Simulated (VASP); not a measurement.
# InGaAs2 (R3m) in VASP: further runs

Runs on InGaAs2. Level: PBEsol. Tasks: single point.

Program: VASP 6.6.1. These are calculated values, not measurements. Logs are shortened: lines on timing, memory, paths and dates and some standing lists are left out, and cuts for length are marked.

## (1) The cell of the first run

Symmetry: R3m, No. 160, trigonal system. Conventional cell: a = 3.946 Å, b = 3.946 Å, c = 20.426 Å, α = 90.00°, β = 90.00°, γ = 120.00°. Within 3.3 Å of In (site symmetry 3m) lie 4 As at 2.48 to 2.63 Å. Ga (site symmetry 3m) has 4 As at 2.40 to 2.45 Å within 3.2 Å. Within 3.2 Å of As (site symmetry 3m) lie 1 Ga at 2.45 Å and 3 In at 2.48 Å. As (site symmetry 3m) has 3 Ga at 2.40 Å and 1 In at 2.63 Å within 3.2 Å.

## (2) Single point, PBEsol

The input, INCAR:

```
PREC = Accurate
ENCUT = 500
EDIFF = 1E-6
ISMEAR = 0
SIGMA = 0.15
LREAL = False
LASPH = True
NELM = 120
ALGO = Normal
ISIF = 2
LWAVE = False
LCHARG = False
GGA = PS
NBANDS = 26
GGA_COMPAT = False
```

The input, KPOINTS:

```
regular mesh
0
Gamma
  12 12 12
```

The input, POSCAR:

```
InGaAs2
1.0
    1.9728000000      1.1389966111      6.8085588006
   -1.9728000000      1.1389966111      6.8085588006
    0.0000000000     -2.2779932221      6.8085588006
In Ga As
1 1 2
Direct
    0.6243506465      0.6243506465      0.6243506465
    0.1249907377      0.1249907377      0.1249907377
    0.0052661235      0.0052661235      0.0052661235
    0.4953934923      0.4953934923      0.4953934923
```

Potentials or basis: VASP PAW PBE potentials, release 64 (In_d, Ga_d, As).

The run is started by

```sh
> cat potpaw_PBE.64/In_d/POTCAR potpaw_PBE.64/Ga_d/POTCAR potpaw_PBE.64/As/POTCAR > POTCAR
> mpirun -np 1 vasp_std > vasp.out
```

OUTCAR:

```text
PREC = Accurate
   ENCUT = 500
   EDIFF = 1E-6
   ISMEAR = 0
   LREAL = False
   LASPH = True
   NELM = 120
   ISIF = 2
   GGA = PS

 ion  position               nearest neighbor table
   1  0.624  0.624  0.624-   3 2.48   3 2.48   3 2.48   4 2.63
   2  0.125  0.125  0.125-   4 2.40   4 2.40   4 2.40   3 2.45
   3  0.005  0.005  0.005-   2 2.45   1 2.48   1 2.48   1 2.48
   4  0.495  0.495  0.495-   2 2.40   2 2.40   2 2.40   1 2.63

  LATTYP: Found a trigonal (rhomboedric) cell.
 ALAT       =     7.1795352260
 COS(alpha) =     0.8489907840

  Lattice vectors:

 A1 = (   1.9728000000,   1.1389966111,   6.8085588006)
 A2 = (  -1.9728000000,   1.1389966111,   6.8085588006)
 A3 = (   0.0000000000,  -2.2779932221,   6.8085588006)

Analysis of symmetry for initial positions (statically):
=====================================================================
 Subroutine PRICEL returns:
 Original cell was already a primitive cell.

 Routine SETGRP: Setting up the symmetry group for a
 trigonal (rhombohedral) supercell.

 Subroutine GETGRP returns: Found  6 space group operations
 (whereof  6 operations were pure point group operations)
 out of a pool of 12 trial point group operations.

The static configuration has the point symmetry C_3v.

Analysis of symmetry for dynamics (positions and initial velocities):
=====================================================================
 Subroutine PRICEL returns:
 Original cell was already a primitive cell.

 Routine SETGRP: Setting up the symmetry group for a
 trigonal (rhombohedral) supercell.

 Subroutine GETGRP returns: Found  6 space group operations
 (whereof  6 operations were pure point group operations)
 out of a pool of 12 trial point group operations.

The dynamic configuration has the point symmetry C_3v.

 Subroutine INISYM returns: Found  6 space group operations
 (whereof  6 operations are pure point group operations),
 and found     1 'primitive' translations

----------------------------------------------------------------------------------------

                                     Primitive cell

  volume of cell :      91.7935

  direct lattice vectors                    reciprocal lattice vectors
[... 87 lines left out ...]
   LSORBIT =      F    spin-orbit coupling
   LASPH  =      T    aspherical Exc in radial PAW
   ENCUT  =  500.0 eV  36.75 Ry    6.06 a.u.  13.09 13.09 13.09*2*pi/ulx,y,z
   NELM   =    120;   NELMIN=  2; NELMDL= -5     # of ELM steps
   EDIFF  = 0.1E-05   stopping-criterion for ELM
   LREAL  =      F    real-space projection
   EDIFFG = 0.1E-04   stopping-criterion for IOM
   NSW    =      0    number of steps for IOM
   IBRION =     -1    ionic relax: 0-MD 1-quasi-New 2-CG
   NFREE  =      0    steps in history (QN), initial steepest desc. (CG)
   ISIF   =      2    stress and relaxation
   ISYM   =      2    0-nonsym 1-usesym 2-fastsym
   POTIM  = 0.5000    time-step for ionic-motion
   TEBEG  =    0.0;   TEEND  =   0.0 temperature during run
   PSTRESS=    0.0 pullay stress
   NELECT =      36.0000    total number of electrons
   NUPDOWN=      -1.0000    fix difference up-down
   EMIN   =  10.00;   EMAX   =-10.00  energy-range for DOS
   EFERMI =   0.00;   METHOD = LEGACY
   ISMEAR =     0;   SIGMA  =   0.15  broadening in eV -4-tet -1-fermi 0-gaus
   EFERMI_NEDOS =   21; number of points for ismear=-14 and -15
   IALGO  =     38    algorithm
   IMIX   =      4    mixing-type and parameters
     AMIX     =   0.40;   BMIX     =  1.00
     AMIX_MAG =   1.60;   BMIX_MAG =  1.00
  volume/ion in A,a.u.               =      22.95       154.86
  Fermi-wavevector in a.u.,A,eV,Ry     =   1.198317  2.264491 19.537468  1.435963
  Thomas-Fermi vector in A             =   2.334209
   LORBIT       =      0    0 simple, 1 ext, 2 COOP (PROOUT), +10 PAW based schemes
   GGA     = PS    functional components
   LHFCALC =     F    Hartree Fock is set to
   AEXX    =    0.0000 exact exchange contribution
   IVDW    =     0    specifies the selected vdW correction
   LEPSILON=     F    determine dielectric tensor
   LRPA    =     F    only Hartree local field effects (RPA)
 non-spin polarized calculation
 Gauss-broadening in eV      SIGMA  =   0.15
  energy-cutoff  :      500.00
  volume of cell :       91.79
 maximum number of plane-waves:      2348
 NGX is ok and might be reduce to    54
   NGX = 27   NGY = 27   NGZ = 27

 number of electron      35.9999996 magnetization

 Free energy of the ion-electron system (eV)
  ---------------------------------------------------
  ext. energy  EPLUGINS =         0.00000000
  ---------------------------------------------------
  free energy    TOTEN  =       -17.15164103 eV

  energy without entropy =      -17.15141644  energy(sigma->0) =      -17.15152874

 E-fermi :   5.4049     XC(G=0):  -9.9175

 val. band max:        5.3541839385   @ k =   0.0000   0.0000   0.0000
 cond. band min:       5.7183453724   @ k =   0.0833   0.0833   0.0833
 fundamental gap:      0.3641614340
 Fermi energy:         5.4048948310

 k-point     1 :       0.0000    0.0000    0.0000
  band No.  band energies     occupation
      1     -10.0289      2.00000
      2      -9.9653      2.00000
      3      -9.9653      2.00000
      4      -9.8842      2.00000
      5      -9.8842      2.00000
      6      -9.5351      2.00000
[... 685 lines left out ...]
     25      12.3429      0.00000
     26      13.5519      0.00000

 [... further k-points ...]

------------------------ aborting loop because EDIFF is reached ----------------------------------------

  FORCE on cell =-STRESS in cart. coord.  units (eV):
  Direction    XX          YY          ZZ          XY          YZ          ZX
  --------------------------------------------------------------------------------------
  -------------------------------------------------------------------------------------
  Total        6.3990245      6.3990245      1.5701871      0.0000000      0.0000000      0.0000000
  in kB      111.6895200    111.6895200     27.4062772      0.0000000      0.0000000      0.0000000
  external PRESSURE =      83.5951057 kB  Pullay stress =       0.0000000 kB

 VOLUME and BASIS-vectors are now :
 -----------------------------------------------------------------------------
  energy-cutoff  :      500.00
  volume of cell :       91.79
      direct lattice vectors                 reciprocal lattice vectors
     1.972800000  1.138996611  6.808558801     0.253446878  0.146327623  0.048957987
    -1.972800000  1.138996611  6.808558801    -0.253446878  0.146327623  0.048957987
     0.000000000 -2.277993222  6.808558801     0.000000000 -0.292655246  0.048957987

 POSITION                                       TOTAL-FORCE (eV/Angst)
 -----------------------------------------------------------------------------------
      0.00000      0.00000     12.75278         0.000000     -0.000000     -0.819722
      0.00000      0.00000      2.55302         0.000000     -0.000000     -0.412330
      0.00000      0.00000      0.10756         0.000000      0.000000      0.800018
      0.00000      0.00000     10.11875         0.000000      0.000000      0.432033
 -----------------------------------------------------------------------------------
    total drift:                                0.000000      0.000000     -0.000267

  FREE ENERGIE OF THE ION-ELECTRON SYSTEM (eV)
  ---------------------------------------------------
  free  energy   TOTEN  =       -17.1516410260 eV

  energy  without entropy=      -17.1514164447  energy(sigma->0) =      -17.15152874
```

OSZICAR:

```text
N       E                     dE             d eps       ncg     rms          rms(c)
DAV:   1     0.267447360467E+03    0.26745E+03   -0.16721E+04  9882   0.178E+03
DAV:   2     0.129635037492E+02   -0.25448E+03   -0.24554E+03 10308   0.410E+02
DAV:   3    -0.166871193871E+02   -0.29651E+02   -0.29158E+02 12276   0.132E+02
DAV:   4    -0.177074712812E+02   -0.10204E+01   -0.10173E+01 11724   0.256E+01
DAV:   5    -0.177385031455E+02   -0.31032E-01   -0.31019E-01 13924   0.439E+00    0.662E+00
DAV:   6    -0.172322541532E+02    0.50625E+00   -0.73818E-01 13884   0.145E+01    0.359E+00
DAV:   7    -0.171553436060E+02    0.76911E-01   -0.41427E-01 15092   0.480E+00    0.836E-01
DAV:   8    -0.171515006225E+02    0.38430E-02   -0.54084E-02 14112   0.267E+00    0.575E-01
DAV:   9    -0.171514162145E+02    0.84408E-04   -0.34356E-03 11542   0.557E-01    0.213E-01
DAV:  10    -0.171515905770E+02   -0.17436E-03   -0.54878E-04 14854   0.277E-01    0.102E-01
DAV:  11    -0.171516451754E+02   -0.54598E-04   -0.16569E-04 11440   0.148E-01    0.387E-02
DAV:  12    -0.171516407309E+02    0.44445E-05   -0.13965E-05 11086   0.258E-02    0.118E-02
DAV:  13    -0.171516410260E+02   -0.29512E-06   -0.33864E-06 10296   0.909E-03
   1 F= -.17151641E+02 E0= -.17151529E+02  d E =-.224581E-03
```

stdout:

```text
POSCAR found type information on POSCAR InGaAs
 POSCAR found :  3 types and       4 ions
 scaLAPACK will be used
 -----------------------------------------------------------------------------
|                                                                             |
|                                                                             |
|     You enforced a specific xc type in the INCAR file but a different       |
|     I HOPE YOU KNOW WHAT YOU ARE DOING!                                     |
|                                                                             |
 -----------------------------------------------------------------------------

 LDA part: xc-table for (Slater+PW92), standard interpolation
 POSCAR, INCAR and KPOINTS ok, starting setup
 FFT: planning ... GRIDC
 FFT: planning ... GRID_SOFT
 FFT: planning ... GRID
 WAVECAR not read
 entering main loop
```

Run time: 30 min. Hardware: 1 thread of Oxide Virtual Turin-like, shared host; peak memory 0.69 GiB.

Results:

- Free energy: -17.1516 eV
- Pressure: 8.4 GPa
- Largest force: 0.820 eV/Å
- Band gap on the k mesh: 0.09 eV

Forces on the atoms (eV/Å):
```
In   0.000  0.000 -0.820
Ga   0.000  0.000 -0.412
As   0.000  0.000  0.800
As   0.000  0.000  0.432
```

Stress tensor (GPa, compression positive):
```
11.17  0.00  0.00
 0.00 11.17  0.00
 0.00  0.00  2.74
```

Caveat: the stress differs along the axes, from 3 to 11 GPa; the smearing spreads over this small gap; semilocal functionals underestimate gaps, and a narrow one can read as zero; the PAW data sets were made with another functional, which shifts forces and pressure a little; spin-orbit coupling is left out, which moves the levels of the heavy elements.

## (3) Single point, PBEsol

This run uses another cell than the first one, of 24.17 Å³/atom.

The input, INCAR:

```
SYSTEM = InGaAs2
ALGO = Normal ; EDIFF = 1E-6
ENCUT = 500 ; GGA = PS
GGA_COMPAT = .FALSE. ; ISIF = 2
ISMEAR = 0 ; LASPH = .TRUE.
LCHARG = .FALSE. ; LREAL = .FALSE.
LWAVE = .FALSE. ; NBANDS = 26
NELM = 120 ; PREC = Accurate
SIGMA = 0.15
```

The input, KPOINTS:

```
k-points
0
G
  12 12 12
  0 0 0
```

The input, POSCAR:

```
InGaAs2
1.0
    2.0247000000      1.1689610900      6.8085588006
   -2.0247000000      1.1689610900      6.8085588006
    0.0000000000     -2.3379221800      6.8085588006
In Ga As
1 1 2
Direct
    0.6243506465      0.6243506465      0.6243506465
    0.1249907377      0.1249907377      0.1249907377
    0.0052661235      0.0052661235      0.0052661235
    0.4953934923      0.4953934923      0.4953934923
```

Potentials or basis: VASP PAW PBE potentials, release 64 (In_d, Ga_d, As).

The run is started by

```sh
> cat potpaw_PBE.64/In_d/POTCAR potpaw_PBE.64/Ga_d/POTCAR potpaw_PBE.64/As/POTCAR > POTCAR
> mpirun -np 1 vasp_std > vasp.out
```

Wall time 30 min (1 thread of Oxide Virtual Turin-like, shared host); peak memory 0.72 GiB.

Results (log left out):

| Property | Result |
| --- | --- |
| Free energy | -17.3922 eV |
| Pressure | 3.6 GPa |
| Largest force | 0.353 eV/Å |
| Band gap on the k mesh | zero (filled and empty bands touch) |

Forces in eV/Å, atoms in the order of the input:
```
In   0.000  0.000 -0.353
Ga   0.000  0.000 -0.170
As   0.000  0.000  0.340
As   0.000  0.000  0.182
```

Stress tensor (GPa, compression positive):
```
4.84 0.00 0.00
0.00 4.84 0.00
0.00 0.00 1.20
```

Levels at points of the mesh, in eV from the Fermi level:
| k point | band 16 | band 17 | band 18 | band 19 | band 20 | band 21 |
| --- | --- | --- | --- | --- | --- | --- |
| (0.00, 0.00, 0.00) | -0.43 | -0.23 | -0.12 | -0.12 | 1.07 | 3.33 |
| (0.50, 0.00, 0.00) | -3.36 | -2.50 | -1.91 | 1.52 | 2.40 | 3.87 |
| (0.50, 0.50, 0.00) | -2.87 | -1.45 | -1.32 | 0.56 | 1.04 | 1.57 |
| (0.50, 0.50, 0.50) | -1.16 | -0.50 | -0.50 | 0.63 | 1.87 | 4.03 |

Caveat: the cell stands under pressure; semilocal functionals underestimate gaps, and a narrow one can read as zero; the PAW data sets were made with another functional, which shifts forces and pressure a little; spin-orbit coupling is left out, which moves the levels of the heavy elements.

## (4) Single point, PBEsol

This run uses another cell than the first one, of 24.33 Å³/atom.

The input, INCAR:

```
SYSTEM = InGaAs2
PREC     = Accurate       ! precision mode
ENCUT    = 500            ! plane-wave cutoff, eV
EDIFF    = 1E-6           ! SCF threshold, eV
ISMEAR   = 0              ! smearing method
SIGMA    = 0.15           ! smearing width, eV
LREAL    = .FALSE.        ! projectors in reciprocal space
LASPH    = .TRUE.         ! aspherical terms in the spheres
NELM     = 120            ! most SCF steps
ALGO     = Normal         ! electronic algorithm
ISIF     = 2              ! what is computed and relaxed
LWAVE    = .FALSE.        ! write WAVECAR
LCHARG   = .FALSE.        ! write CHGCAR
GGA      = PS             ! functional
NBANDS   = 26             ! bands
GGA_COMPAT= .FALSE.
```

The input, KPOINTS:

```
Automatic mesh
0
G
  12 12 12
  0 0 0
```

The input, POSCAR:

```
InGaAs2
1.0
    1.9728000000      1.1389966111      7.2170666667
   -1.9728000000      1.1389966111      7.2170666667
    0.0000000000     -2.2779932221      7.2170666667
In Ga As
1 1 2
Direct
    0.6243506465      0.6243506465      0.6243506465
    0.1249907377      0.1249907377      0.1249907377
    0.0052661235      0.0052661235      0.0052661235
    0.4953934923      0.4953934923      0.4953934923
```

Potentials or basis: VASP PAW PBE potentials, release 64 (In_d, Ga_d, As).

The run is started by

```sh
> cat potpaw_PBE.64/In_d/POTCAR potpaw_PBE.64/Ga_d/POTCAR potpaw_PBE.64/As/POTCAR > POTCAR
> mpirun -np 1 vasp_std > vasp.out
```

OUTCAR:

```text
SYSTEM = InGaAs2
   PREC = Accurate
   ENCUT = 500
   EDIFF = 1E-6
   ISMEAR = 0
   LREAL = .FALSE.
   LASPH = .TRUE.
   NELM = 120
   ISIF = 2
   GGA = PS

 ion  position               nearest neighbor table
   1  0.624  0.624  0.624-   3 2.50   3 2.50   3 2.50   4 2.79
   2  0.125  0.125  0.125-   4 2.42   4 2.42   4 2.42   3 2.59
   3  0.005  0.005  0.005-   1 2.50   1 2.50   1 2.50   2 2.59
   4  0.495  0.495  0.495-   2 2.42   2 2.42   2 2.42   1 2.79

  LATTYP: Found a trigonal (rhomboedric) cell.
 ALAT       =     7.5680449517
 COS(alpha) =     0.8640971050

  Lattice vectors:

 A1 = (   1.9728000000,   1.1389966111,   7.2170666667)
 A2 = (  -1.9728000000,   1.1389966111,   7.2170666667)
 A3 = (   0.0000000000,  -2.2779932221,   7.2170666667)

Analysis of symmetry for initial positions (statically):
=====================================================================
 Subroutine PRICEL returns:
 Original cell was already a primitive cell.

 Routine SETGRP: Setting up the symmetry group for a
 trigonal (rhombohedral) supercell.

[... 169 lines left out ...]

 E-fermi :   4.8605     XC(G=0):  -9.6540

 val. band max:        4.8251945354   @ k =   0.0833   0.0833   0.0833
 cond. band min:       5.0539021629   @ k =   0.5000   0.5000   0.0000
 fundamental gap:      0.2287076275
 Fermi energy:         4.8604749265

 k-point     1 :       0.0000    0.0000    0.0000
  band No.  band energies     occupation
      1     -10.5234      2.00000
      2     -10.4817      2.00000
      3     -10.4817      2.00000
      4     -10.4094      2.00000
      5     -10.4094      2.00000
      6      -9.9720      2.00000
[... 685 lines left out ...]
     25      11.3221      0.00000
     26      12.5266      0.00000

 [... further k-points ...]

------------------------ aborting loop because EDIFF is reached ----------------------------------------

  FORCE on cell =-STRESS in cart. coord.  units (eV):
  Direction    XX          YY          ZZ          XY          YZ          ZX
  --------------------------------------------------------------------------------------
  -------------------------------------------------------------------------------------
  Total        5.3870046      5.3870046     -3.0564161      0.0000000     -0.0000000      0.0000000
  in kB       88.7034411     88.7034411    -50.3275284      0.0000000     -0.0000000      0.0000000
  external PRESSURE =      42.3597846 kB  Pullay stress =       0.0000000 kB

 VOLUME and BASIS-vectors are now :
 -----------------------------------------------------------------------------
  energy-cutoff  :      500.00
  volume of cell :       97.30
      direct lattice vectors                 reciprocal lattice vectors
     1.972800000  1.138996611  7.217066667     0.253446878  0.146327623  0.046186816
    -1.972800000  1.138996611  7.217066667    -0.253446878  0.146327623  0.046186816
     0.000000000 -2.277993222  7.217066667     0.000000000 -0.292655246  0.046186816

 POSITION                                       TOTAL-FORCE (eV/Angst)
 -----------------------------------------------------------------------------------
      0.00000      0.00000     13.51794         0.000000     -0.000000     -0.963658
      0.00000      0.00000      2.70620         0.000000     -0.000000     -0.658048
      0.00000      0.00000      0.11402         0.000000      0.000000      0.986146
      0.00000      0.00000     10.72586         0.000000      0.000000      0.635560
 -----------------------------------------------------------------------------------
    total drift:                               -0.000000      0.000000     -0.000894

  FREE ENERGIE OF THE ION-ELECTRON SYSTEM (eV)
  ---------------------------------------------------
  free  energy   TOTEN  =       -17.0995520952 eV

  energy  without entropy=      -17.0988638406  energy(sigma->0) =      -17.09920797
```

Wall time 31 min (1 thread of Oxide Virtual Turin-like, shared host); peak memory 0.74 GiB.

Results:

```
Free energy            : -17.0996 eV
Pressure               : 4.2 GPa
Largest force          : 0.986 eV/Å
Band gap on the k mesh : zero (filled and empty bands touch)
```

Forces in eV/Å, atoms in the order of the input:
```
In   0.000  0.000 -0.964
Ga   0.000  0.000 -0.658
As   0.000  0.000  0.986
As   0.000  0.000  0.636
```

Caveat: the stress differs along the axes, from -5 to 9 GPa; semilocal functionals underestimate gaps, and a narrow one can read as zero; the PAW data sets were made with another functional, which shifts forces and pressure a little; spin-orbit coupling is left out, which moves the levels of the heavy elements.

## (5) The runs side by side

| cell | gap on the mesh (eV) | pressure (GPa) | largest force (eV/Å) |
| --- | --- | --- | --- |
| a = 7.180 Å, angles 31.9°, 4 atoms | 0.09 | 8.4 | 0.82 |
| a = 7.199 Å, angles 32.7°, 4 atoms | none | 3.6 | 0.35 |
| a = 7.568 Å, angles 30.2°, 4 atoms | none | 4.2 | 0.99 |

Alike in all rows: task single point; level PBEsol; potentials or basis VASP PAW PBE potentials, release 64 (In_d, Ga_d, As); no spin polarisation; k mesh 12 × 12 × 12; cutoff (eV) 500; smearing gaussian 0.15 eV.

Caveats: semilocal functionals underestimate gaps, and a narrow one can read as zero; the PAW data sets were made with another functional, which shifts forces and pressure a little; spin-orbit coupling is left out, which moves the levels of the heavy elements; the stress differs along the axes, from 3 to 11 GPa (at least some runs); the smearing spreads over this small gap (at least some runs); the cell stands under pressure (at least some runs); the stress differs along the axes, from -5 to 9 GPa (at least some runs).

Total energies depend on the potentials used, so only differences within one code and one set of settings carry meaning.

The gap in the log of VASP goes by the Fermi energy; the results here count the filled bands.